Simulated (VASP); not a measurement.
# Mg3AsPb (Pm-3m) in VASP: further runs

Runs on Mg3AsPb. Level: PBE. Tasks: relaxation of cell and atoms, single point.

All numbers are computed with VASP 6.6.1; they aren't measurements. Logs are shortened: lines on timing, memory, paths and dates and some standing lists are left out, and cuts for length are marked.

## 1. The cell of the first run

It takes space group Pm-3m (No. 221, cubic). Conventional cell: a = 5.043 Å, b = 5.043 Å, c = 5.043 Å, α = 90.00°, β = 90.00°, γ = 90.00°. Mg (site symmetry 4/mmm) has 2 As at 2.52 Å within 3.3 Å. Within 3.3 Å of As (site symmetry m-3m) lie 6 Mg at 2.52 Å. Within 4.7 Å of Pb (site symmetry m-3m) lie 12 Mg at 3.57 Å and 8 As at 4.37 Å.

The cell was generated, and may not be a known phase.

## 2. Relaxation of cell and atoms, PBE

INCAR

```
SYSTEM = Mg3AsPb
ALGO = Normal
EDIFF = 1E-6
EDIFFG = -0.04
ENCUT = 600
GGA = PE
IBRION = 2
ISIF = 3
ISMEAR = 0
LASPH = .True.
LCHARG = .False.
LREAL = .False.
LWAVE = .False.
NELM = 100
NSW = 90
PREC = Accurate
SIGMA = 0.1
```

KPOINTS

```
k-points
0
Gamma
  4 4 4
  0 0 0
```

POSCAR

```
Mg3AsPb
1.0
    5.0426904300      0.0000000000      0.0000000000
    0.0000000000      5.0426904300      0.0000000000
    0.0000000000      0.0000000000      5.0426904300
Mg As Pb
3 1 1
Direct
    0.5000000000      0.0000000000      0.0000000000
    0.0000000000      0.5000000000      0.0000000000
    0.0000000000      0.0000000000      0.5000000000
    0.0000000000      0.0000000000      0.0000000000
    0.5000000000      0.5000000000      0.5000000000
```

Potentials or basis: VASP PAW PBE potentials, release 64 (Mg, As, Pb_d).

On the command line:

```
cat potpaw_PBE.64/Mg/POTCAR potpaw_PBE.64/As/POTCAR potpaw_PBE.64/Pb_d/POTCAR > POTCAR
mpirun -np 1 vasp_std > vasp.out
```

OUTCAR:

```text
SYSTEM = Mg3AsPb
   EDIFF = 1E-6
   EDIFFG = -0.04
   ENCUT = 600
   GGA = PE
   IBRION = 2
   ISIF = 3
   ISMEAR = 0
   LASPH = .True.
   LREAL = .False.
   NELM = 100
   NSW = 90
   PREC = Accurate

 ion  position               nearest neighbor table
   1  0.500  0.000  0.000-   4 2.52   4 2.52   2 3.57   5 3.57   3 3.57   5 3.57   2 3.57   5 3.57
                             5 3.57   2 3.57   3 3.57   3 3.57   3 3.57   2 3.57
   2  0.000  0.500  0.000-   4 2.52   4 2.52   1 3.57   5 3.57   3 3.57   5 3.57   1 3.57   3 3.57
                             3 3.57   3 3.57   1 3.57   5 3.57   5 3.57   1 3.57
   3  0.000  0.000  0.500-   4 2.52   4 2.52   1 3.57   5 3.57   1 3.57   2 3.57   2 3.57   2 3.57
                             5 3.57   2 3.57   1 3.57   5 3.57   1 3.57   5 3.57
   4  0.000  0.000  0.000-   1 2.52   2 2.52   3 2.52   3 2.52   2 2.52   1 2.52
   5  0.500  0.500  0.500-   1 3.57   2 3.57   3 3.57   1 3.57   2 3.57   1 3.57   3 3.57   1 3.57
                             2 3.57   3 3.57   2 3.57   3 3.57

  LATTYP: Found a simple cubic cell.
 ALAT       =     5.0426904300

  Lattice vectors:

 A1 = (   5.0426904300,   0.0000000000,   0.0000000000)
 A2 = (   0.0000000000,   5.0426904300,   0.0000000000)
 A3 = (   0.0000000000,   0.0000000000,   5.0426904300)

Analysis of symmetry for initial positions (statically):
=====================================================================
 Subroutine PRICEL returns:
 Original cell was already a primitive cell.

 Routine SETGRP: Setting up the symmetry group for a
 simple cubic supercell.

 Subroutine GETGRP returns: Found 48 space group operations
 (whereof 48 operations were pure point group operations)
 out of a pool of 48 trial point group operations.

The static configuration has the point symmetry O_h .

Analysis of symmetry for dynamics (positions and initial velocities):
=====================================================================
 Subroutine PRICEL returns:
 Original cell was already a primitive cell.

 Routine SETGRP: Setting up the symmetry group for a
 simple cubic supercell.

 Subroutine GETGRP returns: Found 48 space group operations
 (whereof 48 operations were pure point group operations)
 out of a pool of 48 trial point group operations.

The dynamic configuration has the point symmetry O_h .

 Subroutine INISYM returns: Found 48 space group operations
 (whereof 48 operations are pure point group operations),
 and found     1 'primitive' translations

----------------------------------------------------------------------------------------

                                     Primitive cell

  volume of cell :     128.2292

  direct lattice vectors                    reciprocal lattice vectors
     5.042690430  0.000000000  0.000000000     0.198306839  0.000000000  0.000000000
     0.000000000  5.042690430  0.000000000     0.000000000  0.198306839  0.000000000
     0.000000000  0.000000000  5.042690430     0.000000000  0.000000000  0.198306839

  length of vectors
     5.042690430  5.042690430  5.042690430     0.198306839  0.198306839  0.198306839

  position of ions in fractional coordinates (direct lattice)
     0.500000000  0.000000000  0.000000000
     0.000000000  0.500000000  0.000000000
     0.000000000  0.000000000  0.500000000
     0.000000000  0.000000000  0.000000000
     0.500000000  0.500000000  0.500000000

  ion indices of the primitive-cell ions
   primitive index   ion index
                 1           1
                 2           2
                 3           3
                 4           4
                 5           5

----------------------------------------------------------------------------------------

[... 65 lines left out ...]
   NELECT =      25.0000    total number of electrons
   NUPDOWN=      -1.0000    fix difference up-down
   EMIN   =  10.00;   EMAX   =-10.00  energy-range for DOS
   EFERMI =   0.00;   METHOD = LEGACY
   ISMEAR =     0;   SIGMA  =   0.10  broadening in eV -4-tet -1-fermi 0-gaus
   EFERMI_NEDOS =   21; number of points for ismear=-14 and -15
   IALGO  =     38    algorithm
   IMIX   =      4    mixing-type and parameters
     AMIX     =   0.40;   BMIX     =  1.00
     AMIX_MAG =   1.60;   BMIX_MAG =  1.00
  volume/ion in A,a.u.               =      25.65       173.07
  Fermi-wavevector in a.u.,A,eV,Ry     =   0.949276  1.793872 12.260550  0.901125
  Thomas-Fermi vector in A             =   2.077544
   LORBIT       =      0    0 simple, 1 ext, 2 COOP (PROOUT), +10 PAW based schemes
   GGA     = PE    functional components
   LHFCALC =     F    Hartree Fock is set to
   AEXX    =    0.0000 exact exchange contribution
   IVDW    =     0    specifies the selected vdW correction
   LEPSILON=     F    determine dielectric tensor
   LRPA    =     F    only Hartree local field effects (RPA)
 conjugate gradient relaxation of ions
 non-spin polarized calculation
 Gauss-broadening in eV      SIGMA  =   0.10
  energy-cutoff  :      600.00
  volume of cell :      128.23
 maximum number of plane-waves:      4337
   NGX = 21   NGY = 21   NGZ = 21

--------------------------------------- Ionic step        1  -------------------------------------------

 number of electron      25.0000005 magnetization

 Free energy of the ion-electron system (eV)
  ---------------------------------------------------
  ext. energy  EPLUGINS =         0.00000000
  ---------------------------------------------------
  free energy    TOTEN  =       -13.00924546 eV

  energy without entropy =      -12.99156825  energy(sigma->0) =      -13.00040686

------------------------ aborting loop because EDIFF is reached ----------------------------------------

  FORCE on cell =-STRESS in cart. coord.  units (eV):
  Direction    XX          YY          ZZ          XY          YZ          ZX
  --------------------------------------------------------------------------------------
  -------------------------------------------------------------------------------------
  Total        0.5153266      0.5153266      0.5153266     -0.0000000     -0.0000000      0.0000000
  in kB        6.4388191      6.4388191      6.4388191     -0.0000000     -0.0000000      0.0000000
  external PRESSURE =       6.4388191 kB  Pullay stress =       0.0000000 kB

 VOLUME and BASIS-vectors are now :
 -----------------------------------------------------------------------------
  energy-cutoff  :      600.00
  volume of cell :      128.23
      direct lattice vectors                 reciprocal lattice vectors
     5.042690430  0.000000000  0.000000000     0.198306839  0.000000000  0.000000000
     0.000000000  5.042690430  0.000000000     0.000000000  0.198306839  0.000000000
     0.000000000  0.000000000  5.042690430     0.000000000  0.000000000  0.198306839

 POSITION                                       TOTAL-FORCE (eV/Angst)
 -----------------------------------------------------------------------------------
      2.52135      0.00000      0.00000         0.000000      0.000000      0.000000
      0.00000      2.52135      0.00000         0.000000      0.000000      0.000000
      0.00000      0.00000      2.52135         0.000000      0.000000      0.000000
      0.00000      0.00000      0.00000         0.000000      0.000000      0.000000
      2.52135      2.52135      2.52135         0.000000      0.000000      0.000000
 -----------------------------------------------------------------------------------
    total drift:                               -0.000000      0.000000     -0.000000

  FREE ENERGIE OF THE ION-ELECTRON SYSTEM (eV)
  ---------------------------------------------------
  free  energy   TOTEN  =       -13.0092454624 eV

  energy  without entropy=      -12.9915682489  energy(sigma->0) =      -13.00040686

--------------------------------------- Ionic step        2  -------------------------------------------

 number of electron      25.0000005 magnetization

 Free energy of the ion-electron system (eV)
  ---------------------------------------------------
  ext. energy  EPLUGINS =         0.00000000
  ---------------------------------------------------
  free energy    TOTEN  =       -13.01374733 eV

  energy without entropy =      -12.99483600  energy(sigma->0) =      -13.00429166

 E-fermi :   3.7763     XC(G=0):  -8.7900

 val. band max:        3.7568699541   @ k =   0.5000   0.2500   0.0000
 cond. band min:       3.8184519986   @ k =   0.5000   0.5000   0.0000
 fundamental gap:      0.0615820445
 Fermi energy:         3.7762745792

 k-point     1 :       0.0000    0.0000    0.0000
  band No.  band energies     occupation
      1     -12.6627      2.00000
      2     -12.6627      2.00000
      3     -12.6627      2.00000
      4     -12.6573      2.00000
      5     -12.6573      2.00000
      6      -8.0336      2.00000
[... 167 lines left out ...]
      3     -12.6677      2.00000
      4     -12.6455      2.00000
      5     -12.6455      2.00000
      6      -7.5628      2.00000
[... 8 lines left out ...]
     15       7.5422      0.00000
     16       7.5422      0.00000

------------------------ aborting loop because EDIFF is reached ----------------------------------------

  FORCE on cell =-STRESS in cart. coord.  units (eV):
  Direction    XX          YY          ZZ          XY          YZ          ZX
  --------------------------------------------------------------------------------------
  -------------------------------------------------------------------------------------
  Total        0.0815788      0.0815788      0.0815788     -0.0000000      0.0000000      0.0000000
  in kB        1.0042433      1.0042433      1.0042433     -0.0000000      0.0000000      0.0000000
  external PRESSURE =       1.0042433 kB  Pullay stress =       0.0000000 kB

 VOLUME and BASIS-vectors are now :
 -----------------------------------------------------------------------------
  energy-cutoff  :      600.00
  volume of cell :      130.15
      direct lattice vectors                 reciprocal lattice vectors
     5.067763416 -0.000000000  0.000000000     0.197325707  0.000000000  0.000000000
    -0.000000000  5.067763416  0.000000000     0.000000000  0.197325707  0.000000000
    -0.000000000 -0.000000000  5.067763416    -0.000000000 -0.000000000  0.197325707

 POSITION                                       TOTAL-FORCE (eV/Angst)
 -----------------------------------------------------------------------------------
      2.53388     -0.00000      0.00000         0.000000     -0.000000      0.000000
     -0.00000      2.53388      0.00000         0.000000     -0.000000      0.000000
     -0.00000     -0.00000      2.53388         0.000000     -0.000000      0.000000
      0.00000      0.00000      0.00000         0.000000     -0.000000      0.000000
      2.53388      2.53388      2.53388        -0.000000      0.000000      0.000000
 -----------------------------------------------------------------------------------
    total drift:                               -0.000000      0.000000     -0.000000

  FREE ENERGIE OF THE ION-ELECTRON SYSTEM (eV)
  ---------------------------------------------------
  free  energy   TOTEN  =       -13.0137473299 eV

  energy  without entropy=      -12.9948359993  energy(sigma->0) =      -13.00429166

 reached required accuracy - stopping structural energy minimisation
```

Wall time 32 s (1 thread of Intel Xeon Platinum 8488C (Sapphire Rapids), shared host); peak memory 0.26 GiB.

What came out:

```
Free energy                           : -13.0137 eV
Relaxed volume                        : 26.03 Å³/atom
Relaxed cell                          : a = 5.068 Å, b = 5.068 Å, c = 5.068 Å, α = 90.00°, β = 90.00°, γ = 90.00°
Space group after relaxing (to 0.1 Å) : Pm-3m (No. 221)
Energy gained by relaxing             : 0.9 meV/atom
Ionic steps                           : 2
Pressure after relaxing               : 0.1 GPa
Band gap on the k mesh                : zero (an odd number of electrons rules out a gap without spin polarisation)
```

The path:
| step | energy change (eV) | largest force (eV/Å) | pressure (GPa) | volume (Å³) |
| --- | --- | --- | --- | --- |
| 1 | 0.0000 | 0.0000 | 0.64 | 128.23 |
| 2 | -0.0045 | 0.0000 | 0.10 | 130.15 |

Final structure:
```xyz
5
Lattice="5.0678 0.0000 0.0000 0.0000 5.0678 0.0000 0.0000 0.0000 5.0678" Properties=species:S:1:pos:R:3 pbc="T T T"
Mg    2.5339    0.0000    0.0000
Mg    0.0000    2.5339    0.0000
Mg    0.0000    0.0000    2.5339
As    0.0000    0.0000    0.0000
Pb    2.5339    2.5339    2.5339
```

Caveat: spin-orbit coupling is left out, which moves the levels of the heavy elements.

[end of part 1 of 2]

The gap in the log of VASP goes by the Fermi energy; the results here count the filled bands.